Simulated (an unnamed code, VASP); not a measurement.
# One calculation of HfBe3, two programs

```
Hf Be
1.0
     3.45812    0.00000    0.00000
     0.00000    3.45812    0.00000
     0.00000    0.00000    3.45812
Hf Be
1 3
Direct
  0.00000 0.00000 0.00000
  0.00000 0.50000 0.50000
  0.50000 0.00000 0.50000
  0.50000 0.50000 0.00000
```

Alike in both runs: task relaxation of cell and atoms; functional PBE; k mesh 6 × 6 × 6; occupations gaussian, width 0.1 eV; no spin polarisation.

|  | VASP | unnamed code |
| --- | --- | --- |
| version | VASP 6.6.1 | unnamed code |
| potentials or method | VASP PAW PBE potentials, release 64 (Hf_pv, Be), cutoff 600 eV | scalar-relativistic, plane waves, PAW |
| valence electrons in the cell | 16 | 32 |

```csv
,VASP,unnamed code,unnamed code less VASP
"gap on the k mesh at the Fermi level, each at its own relaxed structure (eV)",none,none,-
relaxed volume (Å³/atom),12.43,12.41,-0.020
relaxed cell length with the largest relative difference (Å),3.678,3.676,-0.0020
```

A gap of «none» marks a metal or a gap that the smearing closes. VASP's potentials hold 16 valence electrons a cell and the unnamed code's 32, so a difference there can come from the potentials and not from the codes.

Spin-orbit coupling is off throughout. Noted on VASP's run: the volume moved by over 15 %.

Cost of the runs:

- unnamed code: 8.8 s of wall time on 1 thread of an Intel Xeon Platinum 8259CL (Skylake/Cascade Lake), started by `dft run input.yaml --threads 1 --pin off --max-ram 2560MiB --backend cpu --events-out ev --progress --plain --runs-dir out`.

Each run was timed once on a shared host, so it is rough. The unnamed code's time covers its whole relaxation, of 5 steps. The unnamed code was a development build. These times show the scale of the cost.
